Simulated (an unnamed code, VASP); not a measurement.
## Two plane-wave programs on LiNbO3

```
Li Nb O
1.0
     2.49937    1.44301    4.87528
    -2.49937    1.44301    4.87528
     0.00000   -2.88603    4.87528
Li Nb O
2 2 6
Direct
  0.28159 0.28159 0.28159
  0.78159 0.78159 0.78159
  0.00049 0.00049 0.00049
  0.50049 0.50049 0.50049
  0.11046 0.35803 0.72110
  0.72110 0.11046 0.35803
  0.35803 0.72110 0.11046
  0.22110 0.85803 0.61046
  0.85803 0.61046 0.22110
  0.61046 0.22110 0.85803
```

Alike in both runs: task single point; functional PBE; k mesh 6 × 6 × 6; occupations gaussian, width 0.05 eV; no spin polarisation.

|  | VASP | unnamed code |
| --- | --- | --- |
| version | VASP 6.6.1 | unnamed code |
| potentials or method | VASP PAW PBE potentials, release 64 (Li_sv, Nb_sv, O) | scalar-relativistic, plane waves, PAW |
| plane-wave cutoff (eV) | 520 | 520 |
| valence electrons in the cell | 68 | 68 |

VASP gave:

```
gap on the k mesh at the Fermi level (eV) : 3.65
least direct gap on the mesh (eV)         : 3.65
rms of the force components (eV/Å)        : 0.362
```

Q: What did the unnamed code give for the same quantities?

A: gap on the k mesh at the Fermi level (eV): 3.66; least direct gap on the mesh (eV): 3.67; rms of the force components (eV/Å): 0.355.

Atom by atom the forces differ by 0.015 eV/Å (rms over components).

Noted on VASP's run: the cutoff is under 1.25 times that of the potentials, so the pressure is a little rough.

Cost of the runs:

- unnamed code: 5 s of wall time on 4 threads of an Arm Neoverse V1, started by `dft run input.yaml --threads 4 --pin off --max-ram 8192MiB --backend cpu --events-out ev --progress --plain --runs-dir out`.

Each run was timed once on a shared host, so it is rough. A run may also have computed things that aren't shown. The unnamed code was a development build.
